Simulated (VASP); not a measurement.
# PdCl4 (Cmmm) in VASP: further runs, part 2 of 2

VASP 6.6.1.

## (3) Single point, PBE, collinear spin

INCAR reads:

```
SYSTEM = PdCl4
  PREC = Accurate
  ENCUT = 520
  EDIFF = 1E-6
  ISMEAR = 0
  SIGMA = 0.1
  LREAL = .False.
  LASPH = .True.
  NELM = 150
  ALGO = Normal
  ISIF = 2
  LWAVE = .False.
  LCHARG = .False.
  ISPIN = 2
  MAGMOM = 1 0 0 0 0
  LORBIT = 11
  LMAXMIX = 4
  GGA = PE
  NBANDS = 31
```

KPOINTS reads:

```
Automatic mesh
0
Gamma
  4 4 6
  0 0 0
```

POSCAR reads:

```
PdCl4
1.0
    4.1370703551     -4.3625746325      0.0000000000
    4.1370703551      4.3625746325      0.0000000000
    0.0000000000      0.0000000000      3.5776314604
Pd Cl
1 4
Direct
    0.0000000000      0.0000000000      0.0000000000
    0.8187542765      0.1812457235      0.5000000000
    0.1812457235      0.8187542765      0.5000000000
    0.2808986261      0.2808986261      0.0000000000
    0.7191013739      0.7191013739      0.0000000000
```

Potentials or basis: VASP PAW PBE potentials, release 64 (Pd, Cl).

Launch:

```bash
cat potpaw_PBE.64/Pd/POTCAR potpaw_PBE.64/Cl/POTCAR > POTCAR
mpirun -np 1 vasp_std > vasp.out
```

OUTCAR:

```text
SYSTEM = PdCl4
   PREC = Accurate
   ENCUT = 520
   EDIFF = 1E-6
   ISMEAR = 0
   LREAL = .False.
   LASPH = .True.
   NELM = 150
   ISIF = 2
   ISPIN = 2
   LORBIT = 11
   GGA = PE

 ion  position               nearest neighbor table
   1  0.000  0.000  0.000-   4 2.32   5 2.32   2 2.39   3 2.39   2 2.39   3 2.39
   2  0.819  0.181  0.500-   1 2.39   1 2.39
   3  0.181  0.819  0.500-   1 2.39   1 2.39
   4  0.281  0.281  0.000-   1 2.32
   5  0.719  0.719  0.000-   1 2.32

  LATTYP: Found a base centered orthorhombic cell.
 ALAT       =     8.2741407102
 B/A-ratio  =     1.0545082046
 C/A-ratio  =     0.4323870702

  Lattice vectors:

 A1 = (   4.1370703551,  -4.3625746325,   0.0000000000)
 A2 = (   4.1370703551,   4.3625746325,   0.0000000000)
 A3 = (   0.0000000000,   0.0000000000,   3.5776314604)

Analysis of symmetry for initial positions (statically):
=====================================================================
 Subroutine PRICEL returns:
 Original cell was already a primitive cell.

 Routine SETGRP: Setting up the symmetry group for a
 base centered orthorhombic supercell.

 Subroutine GETGRP returns: Found  8 space group operations
 (whereof  8 operations were pure point group operations)
 out of a pool of  8 trial point group operations.

The static configuration has the point symmetry D_2h.

Analysis of symmetry for dynamics (positions and initial velocities):
=====================================================================
 Subroutine PRICEL returns:
 Original cell was already a primitive cell.

 Routine SETGRP: Setting up the symmetry group for a
 base centered orthorhombic supercell.

 Subroutine GETGRP returns: Found  8 space group operations
 (whereof  8 operations were pure point group operations)
 out of a pool of  8 trial point group operations.

The dynamic configuration has the point symmetry D_2h.

Analysis of structural, dynamic, and magnetic symmetry:
=====================================================================
 Subroutine PRICEL returns:
 Original cell was already a primitive cell.

 Routine SETGRP: Setting up the symmetry group for a
 base centered orthorhombic supercell.

 Subroutine GETGRP returns: Found  8 space group operations
 (whereof  8 operations were pure point group operations)
 out of a pool of  8 trial point group operations.

The overall configuration has the point symmetry D_2h.

 Subroutine INISYM returns: Found  8 space group operations
 (whereof  8 operations are pure point group operations),
 and found     1 'primitive' translations

----------------------------------------------------------------------------------------

                                     Primitive cell

  volume of cell :     129.1402

  direct lattice vectors                    reciprocal lattice vectors
     4.137070355 -4.362574633  0.000000000     0.120858472 -0.114611220  0.000000000
     4.137070355  4.362574633  0.000000000     0.120858472  0.114611220  0.000000000
     0.000000000  0.000000000  3.577631460     0.000000000  0.000000000  0.279514537

  length of vectors
     6.012271496  6.012271496  3.577631460     0.166560805  0.166560805  0.279514537

[... 87 lines left out ...]
   LREAL  =      F    real-space projection
   EDIFFG = 0.1E-04   stopping-criterion for IOM
   NSW    =      0    number of steps for IOM
   IBRION =     -1    ionic relax: 0-MD 1-quasi-New 2-CG
   NFREE  =      0    steps in history (QN), initial steepest desc. (CG)
   ISIF   =      2    stress and relaxation
   ISYM   =      2    0-nonsym 1-usesym 2-fastsym
   POTIM  = 0.5000    time-step for ionic-motion
   TEBEG  =    0.0;   TEEND  =   0.0 temperature during run
   PSTRESS=    0.0 pullay stress
   NELECT =      38.0000    total number of electrons
   NUPDOWN=      -1.0000    fix difference up-down
   EMIN   =  10.00;   EMAX   =-10.00  energy-range for DOS
   EFERMI =   0.00;   METHOD = LEGACY
   ISMEAR =     0;   SIGMA  =   0.10  broadening in eV -4-tet -1-fermi 0-gaus
   EFERMI_NEDOS =   21; number of points for ismear=-14 and -15
   IALGO  =     38    algorithm
   IMIX   =      4    mixing-type and parameters
     AMIX     =   0.40;   BMIX     =  1.00
     AMIX_MAG =   1.60;   BMIX_MAG =  1.00
  volume/ion in A,a.u.               =      25.83       174.30
  Fermi-wavevector in a.u.,A,eV,Ry     =   1.088886  2.057695 16.132044  1.185672
  Thomas-Fermi vector in A             =   2.225077
   LORBIT       =     11    0 simple, 1 ext, 2 COOP (PROOUT), +10 PAW based schemes
   GGA     = PE    functional components
   LHFCALC =     F    Hartree Fock is set to
   AEXX    =    0.0000 exact exchange contribution
   IVDW    =     0    specifies the selected vdW correction
   LEPSILON=     F    determine dielectric tensor
   LRPA    =     F    only Hartree local field effects (RPA)
 spin polarized calculation
 Gauss-broadening in eV      SIGMA  =   0.10
  energy-cutoff  :      520.00
  volume of cell :      129.14
 maximum number of plane-waves:      3500
 NGX is ok and might be reduce to    48

 number of electron      38.0000002 magnetization      -0.0203909

 number of electron      38.0000002 magnetization       0.0108955

 Free energy of the ion-electron system (eV)
  ---------------------------------------------------
  ext. energy  EPLUGINS =         0.00000000
  ---------------------------------------------------
  free energy    TOTEN  =       -13.84996963 eV

  energy without entropy =      -13.82601814  energy(sigma->0) =      -13.83799388

 E-fermi :   0.8847     XC(G=0):  -8.4357

 val. band max:        0.8833895067   @ k =   0.5000   0.2500   0.0000
 cond. band min:       0.8907084863   @ k =   0.2500   0.0000   0.0000
 fundamental gap:      0.0073189796
 Fermi energy:         0.8847357241

 spin component 1

 k-point     1 :       0.0000    0.0000    0.0000
  band No.  band energies     occupation
      1     -14.7255      1.00000
      2     -13.9994      1.00000
      3     -12.7786      1.00000
      4     -12.5913      1.00000
      5      -4.9287      1.00000
      6      -4.8933      1.00000
[... 805 lines left out ...]
     30      12.1598      0.00000
     31      12.3569      0.00000

 [... further k-points ...]

 spin component 2

 k-point     1 :       0.0000    0.0000    0.0000
  band No.  band energies     occupation
      1     -14.7230      1.00000
      2     -13.9966      1.00000
      3     -12.7779      1.00000
      4     -12.5908      1.00000
      5      -4.9230      1.00000
      6      -4.8908      1.00000
[... 805 lines left out ...]
     30      12.1607      0.00000
     31      12.3572      0.00000

 [... further k-points ...]

------------------------ aborting loop because EDIFF is reached ----------------------------------------

  FORCE on cell =-STRESS in cart. coord.  units (eV):
  Direction    XX          YY          ZZ          XY          YZ          ZX
  --------------------------------------------------------------------------------------
  -------------------------------------------------------------------------------------
  Total       -0.2424358     -0.0357220     -0.5202360     -0.0000000      0.0000000      0.0000000
  in kB       -3.0077793     -0.4431845     -6.4543072     -0.0000000      0.0000000      0.0000000
  external PRESSURE =      -3.3017570 kB  Pullay stress =       0.0000000 kB

 VOLUME and BASIS-vectors are now :
 -----------------------------------------------------------------------------
  energy-cutoff  :      520.00
  volume of cell :      129.14
      direct lattice vectors                 reciprocal lattice vectors
     4.137070355 -4.362574633  0.000000000     0.120858472 -0.114611220  0.000000000
     4.137070355  4.362574633  0.000000000     0.120858472  0.114611220  0.000000000
     0.000000000  0.000000000  3.577631460     0.000000000  0.000000000  0.279514537

 POSITION                                       TOTAL-FORCE (eV/Angst)
 -----------------------------------------------------------------------------------
      0.00000      0.00000      0.00000         0.000000      0.000000      0.000000
      4.13707     -2.78118      1.78882         0.000000     -0.039812      0.000000
      4.13707      2.78118      1.78882         0.000000      0.039812     -0.000000
      2.32419      0.00000      0.00000         0.021615      0.000000      0.000000
      5.94995      0.00000      0.00000        -0.021615      0.000000     -0.000000
 -----------------------------------------------------------------------------------
    total drift:                                0.000000     -0.000000      0.000000

  FREE ENERGIE OF THE ION-ELECTRON SYSTEM (eV)
  ---------------------------------------------------
  free  energy   TOTEN  =       -13.8499696312 eV

  energy  without entropy=      -13.8260181386  energy(sigma->0) =      -13.83799388

 total charge

# of ion       s       p       d       tot
------------------------------------------
    1        0.448   0.641   8.229   9.318
    2        1.618   3.393   0.000   5.011
    3        1.618   3.393   0.000   5.011
    4        1.611   3.435   0.000   5.046
    5        1.611   3.435   0.000   5.046
--------------------------------------------------
tot          6.906  14.296   8.229  29.431

 magnetization (x)

# of ion       s       p       d       tot
------------------------------------------
    1       -0.000  -0.000   0.005   0.005
    2        0.000   0.002   0.000   0.002
    3        0.000   0.002   0.000   0.002
    4        0.000   0.000   0.000   0.000
    5        0.000   0.000   0.000   0.000
--------------------------------------------------
tot          0.000   0.004   0.005   0.009
```

Run time: 4.3 min. Hardware: 1 thread of Intel Xeon 6975P-C (Granite Rapids), shared host; peak memory 0.37 GiB.

What came out:

* Free energy: -13.8500 eV
* Pressure: -0.3 GPa
* Largest force: 0.040 eV/Å
* Band gap on the k mesh: zero (filled and empty bands overlap)
* Net moment: 0.01 μB per cell
* Valence electrons inside the program's atomic spheres: Pd 9.32; Cl 5.01, 5.05 (each value once)

Forces on the atoms (eV/Å):
```
Pd   0.000  0.000  0.000
Cl   0.000 -0.040  0.000
Cl   0.000  0.040  0.000
Cl   0.022  0.000  0.000
Cl  -0.022  0.000  0.000
```

Levels at points of the mesh, in eV from the Fermi level:
Spin up:
```
           k point  band 16  band 17  band 18  band 19  band 20  band 21  band 22  band 23
(0.00, 0.00, 0.00)    -0.83    -0.44    -0.34     0.05     0.49     1.00     5.86     7.09
(0.50, 0.00, 0.00)    -1.02    -0.71    -0.33    -0.06     0.51     1.17     7.18     7.36
(0.50, 0.50, 0.00)    -1.28    -0.52    -0.44     0.03     0.41     0.47     7.37     7.84
(0.00, 0.00, 0.50)    -1.23    -1.05    -0.97    -0.63     0.17     0.59     7.57     9.29
(0.50, 0.00, 0.50)    -1.34    -1.15    -0.88    -0.61     0.24     1.23     7.59     8.33
(0.50, 0.50, 0.50)    -1.50    -0.91    -0.83    -0.35     0.19     1.06     6.69     7.82
```
Spin down:
| k point | band 16 | band 17 | band 18 | band 19 | band 20 | band 21 | band 22 | band 23 |
| --- | --- | --- | --- | --- | --- | --- | --- | --- |
| (0.00, 0.00, 0.00) | -0.83 | -0.44 | -0.34 | 0.05 | 0.50 | 1.00 | 5.87 | 7.09 |
| (0.50, 0.00, 0.00) | -1.02 | -0.71 | -0.33 | -0.06 | 0.52 | 1.17 | 7.18 | 7.37 |
| (0.50, 0.50, 0.00) | -1.28 | -0.52 | -0.44 | 0.03 | 0.41 | 0.47 | 7.37 | 7.84 |
| (0.00, 0.00, 0.50) | -1.22 | -1.05 | -0.97 | -0.63 | 0.18 | 0.59 | 7.57 | 9.29 |
| (0.50, 0.00, 0.50) | -1.34 | -1.15 | -0.88 | -0.61 | 0.25 | 1.24 | 7.59 | 8.33 |
| (0.50, 0.50, 0.50) | -1.50 | -0.91 | -0.82 | -0.35 | 0.20 | 1.06 | 6.69 | 7.82 |

## (4) Single point, PBE

This run uses another cell than the first one, of 31.84 Å³/atom.

INCAR reads:

```
PREC = Accurate
ENCUT = 500
EDIFF = 1E-6
ISMEAR = 0
SIGMA = 0.15
LREAL = F
LASPH = T
NELM = 120
ALGO = Normal
ISIF = 2
LWAVE = F
LCHARG = F
GGA = PE
NBANDS = 27
GGA_COMPAT = F
```

KPOINTS reads:

```
regular mesh
0
Gamma
  3 3 3
```

POSCAR reads:

```
PdCl4
1.0
    3.8577670159     -4.9142809084      0.0000000000
    3.8577670159      4.9142809084      0.0000000000
    0.0000000000      0.0000000000      4.1985441513
Pd Cl
1 4
Direct
    0.5000000000      0.5000000000      0.5000000000
    0.2060274162      0.2060274162      0.5000000000
    0.7939725838      0.7939725838      0.5000000000
    0.0000000000      0.5000000000      0.5000000000
    0.5000000000      0.0000000000      0.5000000000
```

Launch:

```bash
cat potpaw_PBE.64/Pd/POTCAR potpaw_PBE.64/Cl/POTCAR > POTCAR
mpirun -np 1 vasp_std > vasp.out
```

Wall time 28 s (1 thread of Intel Xeon 8481C, shared host); peak memory 0.25 GiB.

It converged, with:

- Free energy: -11.7138 eV
- Pressure: 0.0 GPa
- Largest force: 0.033 eV/Å
- Band gap on the k mesh: zero (bands 19 and 20 overlap by 0.31 eV)

Forces on the atoms (eV/Å):
```
Pd   0.000  0.000  0.000
Cl   0.033  0.000  0.000
Cl  -0.033  0.000  0.000
Cl   0.000  0.000  0.000
Cl   0.000  0.000  0.000
```

Stress tensor (GPa, compression positive):
```
-0.09  0.00  0.00
 0.00  0.04  0.00
 0.00  0.00 -0.08
```

Levels at points of the mesh, in eV from the Fermi level:
| k point | band 16 | band 17 | band 18 | band 19 | band 20 | band 21 | band 22 | band 23 |
| --- | --- | --- | --- | --- | --- | --- | --- | --- |
| (0.00, 0.00, 0.00) | -0.88 | -0.87 | -0.86 | -0.76 | -0.35 | 2.25 | 3.53 | 6.96 |

Caveat: the k points lie up to 0.50 Å⁻¹ apart.

The gap in the log of VASP goes by the Fermi energy; the results here count the filled bands.